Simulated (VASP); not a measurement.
Write the native input for VASP 6.6.1 that does the following.

```yaml
Task: relaxation of cell and atoms
Functional: PBE
Potentials_or_basis: VASP PAW PBE potentials, release 64 (V_sv, Re, F)
Cutoff: 600 eV
k_mesh: 10 × 10 × 10
Occupations: gaussian, width 0.1 eV
Spin: no spin polarisation
Dipole_correction: no
Further_INCAR_settings: ALGO = Normal; EDIFF = 1e-07; IBRION = 2; EDIFFG = -0.01; NSW = 100; ISIF = 3
```

The structure of VRe3F lies in POSCAR:

```
VRe3F
1.0
    4.1526176644      0.0000000000      0.0000000000
    0.0000000000      4.1526176644      0.0000000000
    0.0000000000      0.0000000000      4.1526176644
V Re F
1 3 1
Direct
    0.5000000000      0.5000000000      0.5000000000
    0.0000000000      0.5000000000      0.0000000000
    0.5000000000      0.0000000000      0.0000000000
    0.0000000000      0.0000000000      0.5000000000
    0.0000000000      0.0000000000      0.0000000000
```

These files were run (other wordings do the same):

INCAR

```
PREC = Accurate
ENCUT = 600
EDIFF = 1E-7
ISMEAR = 0
SIGMA = 0.1
LREAL = F
LASPH = T
NELM = 100
ALGO = Normal
ISIF = 3
LWAVE = F
LCHARG = F
GGA = PE
IBRION = 2
NSW = 100
EDIFFG = -0.01
```

KPOINTS

```
Automatic mesh
0
Gamma
  10 10 10
```

Potentials or basis: VASP PAW PBE potentials, release 64 (V_sv, Re, F).

Launch:

```sh
$ cat potpaw_PBE.64/V_sv/POTCAR potpaw_PBE.64/Re/POTCAR potpaw_PBE.64/F/POTCAR > POTCAR
$ mpirun -np 1 vasp_std > vasp.out
```

Results of the run:

The relaxed volume is 14.34 Å³/atom. The relaxed cell is a = 4.154 Å, b = 4.154 Å, c = 4.154 Å, α = 90.00°, β = 90.00°, γ = 90.00°, the space group after relaxing (to 0.05 Å) is Pm-3m (No. 221) and the energy gained by relaxing is 0.0 meV/atom. The ionic steps are 3. The pressure after relaxing is 0.0 GPa.

Caveat: an odd number of electrons without spin polarisation forces a metal; a magnetic or distorted state may lie lower; the run has no spin polarisation.

Wall time 5.3 min on 1 thread of Intel(R) Xeon(R) Platinum 8259CL CPU @ 2.50GHz (Skylake/Cascade Lake), with other jobs on the host, peak memory 0.3 GiB.
